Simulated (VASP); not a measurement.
# HfC (Fm-3m) in VASP: a series of runs

Runs on HfC. Level: PBE. Tasks: single point, relaxation of cell and atoms.

All numbers are computed with VASP 6.6.1; they aren't measurements. Logs are shortened: lines on timing, memory, paths and dates and some standing lists are left out, and cuts for length are marked.

**1. The cell of the first run**

It takes space group Fm-3m (No. 225, cubic). Conventional cell: a = 4.651 Å, b = 4.651 Å, c = 4.651 Å, α = 90.00°, β = 90.00°, γ = 90.00°. Within 3.1 Å of Hf (site symmetry m-3m) lie 6 C at 2.33 Å. C (site symmetry m-3m) has 6 Hf at 2.33 Å within 3.1 Å.

**2. Single point, PBE**

INCAR reads:

```
SYSTEM = HfC
ALGO     = Normal         ! electronic algorithm
EDIFF    = 1E-6           ! SCF threshold, eV
ENCUT    = 600            ! plane-wave cutoff, eV
GGA      = PE             ! functional
GGA_COMPAT= .FALSE.      
ISIF     = 2              ! what is computed and relaxed
ISMEAR   = 1              ! smearing method
LASPH    = .TRUE.         ! aspherical terms in the spheres
LCHARG   = .FALSE.        ! write CHGCAR
LREAL    = .FALSE.        ! projectors in reciprocal space
LWAVE    = .FALSE.        ! write WAVECAR
NBANDS   = 14             ! bands
NELM     = 120            ! most SCF steps
PREC     = Accurate       ! precision mode
SIGMA    = 0.1            ! smearing width, eV
```

KPOINTS reads:

```
k-points
0
G
  10 10 10
  0 0 0
```

POSCAR reads:

```
HfC
1.0
    3.2889667330      0.0000000000      0.0000000000
    1.6444833665      2.8483287430      0.0000000000
    1.6444833665      0.9494429143      2.6854300923
Hf C
1 1
Direct
    0.5000000000      0.5000000000      0.5000000000
    0.0000000000      0.0000000000      0.0000000000
```

Potentials or basis: VASP PAW PBE potentials, release 64 (Hf_pv, C).

Command:

```sh
cat potpaw_PBE.64/Hf_pv/POTCAR potpaw_PBE.64/C/POTCAR > POTCAR
mpirun -np 1 vasp_std > vasp.out
```

OUTCAR:

```text
SYSTEM = HfC
   EDIFF = 1E-6
   ENCUT = 600
   GGA = PE
   ISIF = 2
   ISMEAR = 1
   LASPH = .TRUE.
   LREAL = .FALSE.
   NELM = 120
   PREC = Accurate

 ion  position               nearest neighbor table
   1  0.500  0.500  0.500-   2 2.33   2 2.33   2 2.33   2 2.33   2 2.33   2 2.33
   2  0.000  0.000  0.000-   1 2.33   1 2.33   1 2.33   1 2.33   1 2.33   1 2.33

  LATTYP: Found a face centered cubic cell.
 ALAT       =     4.6513013600

  Lattice vectors:

 A1 = (   3.2889667330,   0.0000000000,   0.0000000000)
 A2 = (   1.6444833665,   2.8483287430,   0.0000000000)
 A3 = (   1.6444833665,   0.9494429143,   2.6854300923)

Analysis of symmetry for initial positions (statically):
=====================================================================
 Subroutine PRICEL returns:
 Original cell was already a primitive cell.

 Routine SETGRP: Setting up the symmetry group for a
 face centered cubic supercell.

 Subroutine GETGRP returns: Found 48 space group operations
 (whereof 48 operations were pure point group operations)
 out of a pool of 48 trial point group operations.

The static configuration has the point symmetry O_h .

Analysis of symmetry for dynamics (positions and initial velocities):
=====================================================================
 Subroutine PRICEL returns:
 Original cell was already a primitive cell.

 Routine SETGRP: Setting up the symmetry group for a
 face centered cubic supercell.

 Subroutine GETGRP returns: Found 48 space group operations
 (whereof 48 operations were pure point group operations)
 out of a pool of 48 trial point group operations.

The dynamic configuration has the point symmetry O_h .

 Subroutine INISYM returns: Found 48 space group operations
 (whereof 48 operations are pure point group operations),
 and found     1 'primitive' translations

----------------------------------------------------------------------------------------

                                     Primitive cell

  volume of cell :      25.1573

  direct lattice vectors                    reciprocal lattice vectors
     3.288966733  0.000000000  0.000000000     0.304046858 -0.175541535 -0.124126610
     1.644483367  2.848328743  0.000000000     0.000000000  0.351083070 -0.124126610
     1.644483367  0.949442914  2.685430092     0.000000000  0.000000000  0.372379830

  length of vectors
     3.288966733  3.288966733  3.288966733     0.372379830  0.372379830  0.372379830

  position of ions in fractional coordinates (direct lattice)
     0.500000000  0.500000000  0.500000000
[... 91 lines left out ...]
   EMIN   =  10.00;   EMAX   =-10.00  energy-range for DOS
   EFERMI =   0.00;   METHOD = LEGACY
   ISMEAR =     1;   SIGMA  =   0.10  broadening in eV -4-tet -1-fermi 0-gaus
   EFERMI_NEDOS =   21; number of points for ismear=-14 and -15
   IALGO  =     38    algorithm
   IMIX   =      4    mixing-type and parameters
     AMIX     =   0.40;   BMIX     =  1.00
     AMIX_MAG =   1.60;   BMIX_MAG =  1.00
  volume/ion in A,a.u.               =      12.58        84.88
  Fermi-wavevector in a.u.,A,eV,Ry     =   1.346572  2.544653 24.670861  1.813257
  Thomas-Fermi vector in A             =   2.474393
   LORBIT       =      0    0 simple, 1 ext, 2 COOP (PROOUT), +10 PAW based schemes
   GGA     = PE    functional components
   LHFCALC =     F    Hartree Fock is set to
   AEXX    =    0.0000 exact exchange contribution
   IVDW    =     0    specifies the selected vdW correction
   LEPSILON=     F    determine dielectric tensor
   LRPA    =     F    only Hartree local field effects (RPA)
 non-spin polarized calculation
 Methfessel and Paxton  Order N= 1 SIGMA  =   0.10
  energy-cutoff  :      600.00
  volume of cell :       25.16
 maximum number of plane-waves:       869
 NGX is ok and might be reduce to    28

 number of electron      14.0000000 magnetization

 Free energy of the ion-electron system (eV)
  ---------------------------------------------------
  ext. energy  EPLUGINS =         0.00000000
  ---------------------------------------------------
  free energy    TOTEN  =       -21.04396759 eV

  energy without entropy =      -21.04431380  energy(sigma->0) =      -21.04408299

 E-fermi :   5.9904     XC(G=0): -12.2810

 val. band max:        5.9605544756   @ k =   0.1000  -0.0000  -0.0000
 cond. band min:       6.0995901116   @ k =   0.1000   0.1000  -0.0000
 fundamental gap:      0.1390356361
 Fermi energy:         5.9904099208

 k-point     1 :       0.0000    0.0000    0.0000
  band No.  band energies     occupation
      1     -23.6285      2.00000
      2     -23.6285      2.00000
      3     -23.6285      2.00000
      4      -6.3592      2.00000
      5       6.9451     -0.00000
      6       6.9451     -0.00000
      7       6.9451     -0.00000
      8       7.3381     -0.00000
      9       7.3381     -0.00000
     10       7.3381     -0.00000
     11       9.3350      0.00000
     12       9.3350      0.00000
     13      12.7638      0.00000
     14      16.9451      0.00000
[... 377 lines left out ...]
      1     -24.1169      2.00000
      2     -23.8250      2.00000
      3     -23.8044      2.00000
      4      -4.2767      2.00000
      5       2.2320      2.00000
      6       4.1483      2.00000
      7       5.2347      2.00000
      8       6.1589     -0.03839
      9      11.3063      0.00000
     10      12.3237      0.00000
     11      12.4526      0.00000
     12      14.2111      0.00000
     13      17.5200      0.00000
     14      18.5965      0.00000

 [... further k-points ...]

------------------------ aborting loop because EDIFF is reached ----------------------------------------

  FORCE on cell =-STRESS in cart. coord.  units (eV):
  Direction    XX          YY          ZZ          XY          YZ          ZX
  --------------------------------------------------------------------------------------
  -------------------------------------------------------------------------------------
  Total       -0.1175777     -0.1175777     -0.1175777     -0.0000000      0.0000000      0.0000000
  in kB       -7.4881099     -7.4881099     -7.4881099     -0.0000000      0.0000000      0.0000000
  external PRESSURE =      -7.4881099 kB  Pullay stress =       0.0000000 kB

 VOLUME and BASIS-vectors are now :
 -----------------------------------------------------------------------------
  energy-cutoff  :      600.00
  volume of cell :       25.16
      direct lattice vectors                 reciprocal lattice vectors
     3.288966733  0.000000000  0.000000000     0.304046858 -0.175541535 -0.124126610
     1.644483367  2.848328743  0.000000000     0.000000000  0.351083070 -0.124126610
     1.644483367  0.949442914  2.685430092     0.000000000  0.000000000  0.372379830

 POSITION                                       TOTAL-FORCE (eV/Angst)
 -----------------------------------------------------------------------------------
      3.28897      1.89889      1.34272         0.000000      0.000000      0.000000
      0.00000      0.00000      0.00000        -0.000000     -0.000000      0.000000
 -----------------------------------------------------------------------------------
    total drift:                                0.000000      0.000000      0.000000

  FREE ENERGIE OF THE ION-ELECTRON SYSTEM (eV)
  ---------------------------------------------------
  free  energy   TOTEN  =       -21.0439675938 eV

  energy  without entropy=      -21.0443137950  energy(sigma->0) =      -21.04408299
```

stdout:

```text
POSCAR found type information on POSCAR HfC
 POSCAR found :  2 types and       2 ions
 scaLAPACK will be used
 LDA part: xc-table for (Slater+PW92), standard interpolation
 POSCAR, INCAR and KPOINTS ok, starting setup
 FFT: planning ... GRIDC
 FFT: planning ... GRID_SOFT
 FFT: planning ... GRID
 WAVECAR not read
 entering main loop
```

Wall time 19 s (1 thread of Intel Xeon (Emerald Rapids), shared host); peak memory 0.17 GiB.

Results:

```
Free energy            : -21.0440 eV
Pressure               : -0.7 GPa
Band gap on the k mesh : zero (bands 7 and 8 overlap by 1.41 eV)
```

Caveat: spin-orbit coupling is left out, which moves the levels of the heavy elements.

**3. Relaxation of cell and atoms, PBE**

INCAR reads:

```
PREC = Accurate
ENCUT = 600
EDIFF = 1E-7
ISMEAR = 1
SIGMA = 0.1
LREAL = F
LASPH = T
NELM = 120
ALGO = Normal
ISIF = 3
LWAVE = F
LCHARG = F
GGA = PE
IBRION = 2
NSW = 80
EDIFFG = -0.01
GGA_COMPAT = F
NELMIN = 4
```

KPOINTS reads:

```
Automatic mesh
0
Gamma
  10 10 10
```

POSCAR reads:

```
HfC
1.0
    3.2880470000      0.0000000000      0.0000000000
    1.6440235000      2.8475322308      0.0000000000
    1.6440235000      0.9491774103      2.6846791334
Hf C
1 1
Direct
    0.5000000000      0.5000000000      0.5000000000
    0.0000000000      0.0000000000      0.0000000000
```

Potentials or basis: VASP PAW PBE potentials, release 64 (Hf_pv, C).

Command:

```sh
cat potpaw_PBE.64/Hf_pv/POTCAR potpaw_PBE.64/C/POTCAR > POTCAR
mpirun -np 1 vasp_std > vasp.out
```

OUTCAR:

```text
PREC = Accurate
   ENCUT = 600
   EDIFF = 1E-7
   ISMEAR = 1
   LREAL = F
   LASPH = T
   NELM = 120
   ISIF = 3
   GGA = PE
   IBRION = 2
   NSW = 80
   EDIFFG = -0.01
   NELMIN = 4

 ion  position               nearest neighbor table
   1  0.500  0.500  0.500-   2 2.33   2 2.33   2 2.33   2 2.33   2 2.33   2 2.33
   2  0.000  0.000  0.000-   1 2.33   1 2.33   1 2.33   1 2.33   1 2.33   1 2.33

  LATTYP: Found a face centered cubic cell.
 ALAT       =     4.6500006611

  Lattice vectors:

 A1 = (   3.2880470000,   0.0000000000,   0.0000000000)
 A2 = (   1.6440235000,   2.8475322308,   0.0000000000)
 A3 = (   1.6440235000,   0.9491774103,   2.6846791334)

Analysis of symmetry for initial positions (statically):
[... 266 lines left out ...]
      1     -23.5889      2.00000
      2     -23.5889      2.00000
      3     -23.5889      2.00000
      4      -6.3513      2.00000
      5       6.9702     -0.00000
      6       6.9702     -0.00000
      7       6.9702     -0.00000
      8       7.3634     -0.00000
      9       7.3634     -0.00000
     10       7.3634     -0.00000
     11       9.3691      0.00000
[... 309 lines left out ...]
 k-point    24 :       0.4000    0.3000    0.0000
  band No.  band energies     occupation
      1     -24.0831      2.00000
      2     -23.7876      2.00000
      3     -23.7668      2.00000
      4      -4.2632      2.00000
      5       2.2507      2.00000
      6       4.1657      2.00000
      7       5.2579      2.00000
      8       6.1826     -0.03654
      9      11.3490      0.00000
     10      12.3710      0.00000
     11      12.4999      0.00000

 [... further k-points ...]

------------------------ aborting loop because EDIFF is reached ----------------------------------------

  FORCE on cell =-STRESS in cart. coord.  units (eV):
  Direction    XX          YY          ZZ          XY          YZ          ZX
  --------------------------------------------------------------------------------------
  -------------------------------------------------------------------------------------
  Total        0.0015335      0.0015335      0.0015335     -0.0000000      0.0000000     -0.0000000
  in kB        0.0979723      0.0979723      0.0979723     -0.0000000      0.0000000     -0.0000000
  external PRESSURE =       0.0979723 kB  Pullay stress =       0.0000000 kB
[... 17 lines left out ...]
  FREE ENERGIE OF THE ION-ELECTRON SYSTEM (eV)
  ---------------------------------------------------
  free  energy   TOTEN  =       -21.0441299142 eV

  energy  without entropy=      -21.0444752903  energy(sigma->0) =      -21.04424504

 reached required accuracy - stopping structural energy minimisation
```

CONTCAR:

```text
HfC
   1.00000000000000
     3.2855300422468106   -0.0000000000000000    0.0000000000000000
     1.6427650211234053    2.8453524814455711   -0.0000000000000271
     1.6427650211234053    0.9484508271818060    2.6826240460002402
  Hf              C
     1     1
Direct
     0.5000000000000000    0.5000000000000000    0.5000000000000000
     0.0000000000000000    0.0000000000000000    1.0000000000000000

  0.00000000E+00  0.00000000E+00  0.00000000E+00
  0.00000000E+00  0.00000000E+00  0.00000000E+00
```

Wall time 36 s (1 thread of Intel Xeon 8481C, shared host); peak memory 0.17 GiB.

Results:

| Quantity | Value |
| --- | --- |
| Free energy | -21.0441 eV |
| Relaxed volume | 12.54 Å³/atom |
| Relaxed cell | a = 3.286 Å, b = 3.286 Å, c = 3.286 Å, α = 60.00°, β = 60.00°, γ = 60.00° |
| Space group after relaxing (to 0.1 Å) | Fm-3m (No. 225) |
| Energy gained by relaxing | 0.0 meV/atom |
| Ionic steps | 3 |
| Pressure after relaxing | 0.0 GPa |
| Band gap on the k mesh | zero (bands 7 and 8 overlap by 1.41 eV) |

Final structure:
```yaml
crystal:
  lattice:
    - [3.28553, 0.00000, 0.00000]
    - [1.64277, 2.84535, 0.00000]
    - [1.64277, 0.94845, 2.68262]
  atoms:
    - { symbol: Hf, position: [0.50000, 0.50000, 0.50000] }
    - { symbol: C, position: [0.00000, 0.00000, 0.00000] }
```

Caveat: spin-orbit coupling is left out, which moves the levels of the heavy elements.

The gap in the log of VASP goes by the Fermi energy; the results here count the filled bands.